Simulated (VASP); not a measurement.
F: single point with PBE

F:

```xyz
2
Lattice="0.0000 2.4532 2.4532 2.4532 0.0000 2.4532 2.4532 2.4532 0.0000" Properties=species:S:1:pos:R:3 pbc="T T T"
F     0.0000    0.0000    0.0000
F     1.2266    1.2266    1.2266
```

This cell differs from its parent crystal: volume scaled by 1.02.

* Program: VASP 6.6.1
* Task: single point
* Functional: PBE
* Potentials or basis: VASP PAW PBE potentials, release 64 (F)
* Cutoff: 520 eV
* k mesh: 16 × 16 × 16
* Occupations: fermi-dirac, width 0.05 eV
* Spin: no spin polarisation

* Pressure: -1.3 GPa
* Band gap on the k mesh: zero (band 7 reaches -4.85 eV, above the bottom of band 8 at -5.77 eV)

Levels at points of the mesh, in eV from the Fermi level:
| k point | band 4 | band 5 | band 6 | band 7 | band 8 | band 9 | band 10 | band 11 |
| --- | --- | --- | --- | --- | --- | --- | --- | --- |
| (0.00, 0.00, 0.00) | -2.40 | -2.40 | -0.68 | -0.68 | -0.68 | 9.97 | 24.10 | 24.10 |
| (0.50, 0.00, 0.00) | -2.84 | -2.84 | -0.26 | -0.23 | -0.23 | 13.78 | 15.73 | 21.19 |
| (0.50, 0.50, 0.00) | -3.35 | -1.75 | -1.75 | 0.25 | 0.25 | 14.74 | 14.74 | 21.96 |

Wall time 49 s on 1 thread of AMD EPYC 7R43 64-Core Processor (Zen 3), with other jobs on the host, peak memory 0.13 GiB.
